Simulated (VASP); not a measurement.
Wanted: the native input for a VASP 6.6.1 run.

```yaml
Task: single point
Functional: LDA
Potentials_or_basis: VASP PAW LDA potentials, release 64 (H, C, Si)
Cutoff: 520 eV
k_mesh: 3 × 3 × 1
Occupations: gaussian, width 0.05 eV
Spin: collinear spin
Starting_moments: "[0.0, 0.0, 0.0, 0.0, 0.0, 0.0, 0.0, 0.0, 0.0, 0.0, 0.0, 0.0, 0.0, 0.0, 0.0, 0.0, 0.0, 0.0, 0.0, 0.0, 0.0, 0.0, 0.0, 0.0, 0.0, 1.0] μB"
Dipole_correction: no
Further_INCAR_settings: ALGO = Normal; EDIFF = 1e-06; NBANDS = 62; NELMDL = -8
```

The structure of SiH9C16 lies in POSCAR:

```
SiH9C16
1.0
    5.0487420000      0.0000000000      0.0000000000
    2.5243710000      4.3723390000      0.0000000000
    0.0000000000      0.0000000000     17.7764260000
H C Si
9 16 1
Direct
    0.1666667000      0.1666667000      0.0562543000
    0.6666667000      0.1666667000      0.0562543000
    0.1666667000      0.6666667000      0.0562543000
    0.6666667000      0.6666667000      0.0562543000
    0.5048493200     -0.0008879506      0.3227721125
   -0.0008635028      0.5048099589      0.3227758092
    0.4991405232      0.5002180410      0.3224154387
    0.8220583296      0.3066734333      0.4061703953
    1.3054248820     -0.1656912687      0.4066512183
    0.1666667000      0.1666667000      0.1181340000
    0.6666667000      0.1666667000      0.1181340000
    0.1666667000      0.6666667000      0.1181340000
    0.6666667000      0.6666667000      0.1181340000
   -0.1666667000      0.3333333000      0.1471210000
    0.3333333000      0.3333333000      0.1471210000
   -0.1666667000      0.8333333000      0.1471210000
    0.3333333000      0.8333333000      0.1471210000
   -0.1667275671      0.3336827589      0.2336778888
    0.3334254992      0.3335164755      0.2330866970
   -0.1664043133      0.8336547321      0.2332063831
    0.3335470346      0.8334666133      0.2336671282
   -0.0000052152      0.0001453479      0.2624295681
    0.5008085446     -0.0000072278      0.2597867870
   -0.0001183242      0.5008225865      0.2597812847
    0.4998731071      0.5001883943      0.2599582190
    0.9932649833     -0.0059369645      0.3712523841
```

The input as run:

INCAR

```
SYSTEM = SiH9C16
PREC = Accurate
ENCUT = 520
EDIFF = 1E-6
ISMEAR = 0
SIGMA = 0.05
LREAL = .False.
LASPH = .True.
NELM = 200
ALGO = Normal
ISIF = 2
LWAVE = .False.
LCHARG = .False.
ISPIN = 2
MAGMOM = 0 0 0 0 0 0 0 0 0 0 0 0 0 0 0 0 0 0 0 0 0 0 0 0 0 1
LORBIT = 11
GGA = CA
NBANDS = 62
GGA_COMPAT = .False.
NELMDL = -8
```

KPOINTS

```
regular mesh
0
Gamma
  3 3 1
  0 0 0
```

Potentials or basis: VASP PAW LDA potentials, release 64 (H, C, Si).

Command:

```console
$ cat potpaw_LDA.64/H/POTCAR potpaw_LDA.64/C/POTCAR potpaw_LDA.64/Si/POTCAR > POTCAR
$ mpirun -np 1 vasp_std > vasp.out
```

It gave:

```
Largest force                                         : 1.608 eV/Å
Band gap on the k mesh                                : 0.77 eV (least direct gap 0.93 eV)
Net moment                                            : 1.00 μB per cell
Site moments                                          : H +0.00, +0.01 (each value once); C +0.00, +0.01, +0.02, -0.00 (each value once); Si +0.28 μB
Valence electrons inside the program's atomic spheres : H 0.68, 0.66, 0.67, 0.56 (each value once); C 2.59, 2.56, 2.57, 2.58, 2.54, 2.60, 2.61 (each value once); Si 1.71
```

Caveat: the k points lie up to 0.48 Å⁻¹ apart; there is no dipole correction, which matters where the two faces differ.

Run time: 16 min on 1 thread of Oxide Virtual Turin-like Processor (shared host), peak memory 0.49 GiB.
